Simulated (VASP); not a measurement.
Write the native input for VASP 6.6.1 that does the following.

```yaml
Task: single point
Functional: PBE
Dispersion: D3(BJ)
Potentials_or_basis: VASP PAW PBE potentials, release 64 (Zr_sv, S)
Cutoff: 400 eV
k_mesh: 9 × 9 × 1
Occupations: gaussian, width 0.02 eV
Spin: no spin polarisation
Dipole_correction: yes
Further_INCAR_settings: ALGO = Normal; EDIFF = 1e-06; NBANDS = 19; NELMDL = -8
```

The structure of ZrS2 lies in POSCAR:

```
ZrS2
1.0
    3.5280000000      0.0000000000      0.0000000000
   -1.7640000000      3.0553376246      0.0000000000
    0.0000000000      0.0000000000     32.0000000000
Zr S
1 2
Direct
    0.0000000000      0.0000000000      0.5000000000
    0.3333333333      0.6666666667      0.5475625000
    0.6666666667      0.3333333333      0.4524375000
```

The input as run:

INCAR

```
SYSTEM = ZrS2
PREC = Accurate
ENCUT = 400
EDIFF = 1E-6
ISMEAR = 0
SIGMA = 0.02
LREAL = .FALSE.
LASPH = .TRUE.
NELM = 120
ALGO = Normal
ISIF = 2
LWAVE = .FALSE.
LCHARG = .TRUE.
LDIPOL = .TRUE.
IDIPOL = 3
DIPOL = 0.5 0.5 0.500
GGA = PE
IVDW = 12
LELF = .TRUE.
LVHAR = .TRUE.
LVACPOTAV = .TRUE.
NBANDS = 19
GGA_COMPAT = .FALSE.
NELMDL = -8
```

KPOINTS

```
Automatic mesh
0
G
  9 9 1
  0 0 0
```

Potentials or basis: VASP PAW PBE potentials, release 64 (Zr_sv, S).

The run is started by

```bash
$ cat potpaw_PBE.64/Zr_sv/POTCAR potpaw_PBE.64/S/POTCAR > POTCAR
$ mpirun -np 1 vasp_std > vasp.out
```

Results of the run:

The largest force is 0.098 eV/Å and the band gap on the k mesh is 0.66 eV (least direct gap 1.60 eV). The dispersion energy per atom is -0.261 eV.

Caveat: semilocal functionals underestimate gaps, and a narrow one can read as zero.

Run time: 64 s on 1 thread of Intel Xeon 8481C, on a shared host, peak memory 0.35 GiB.
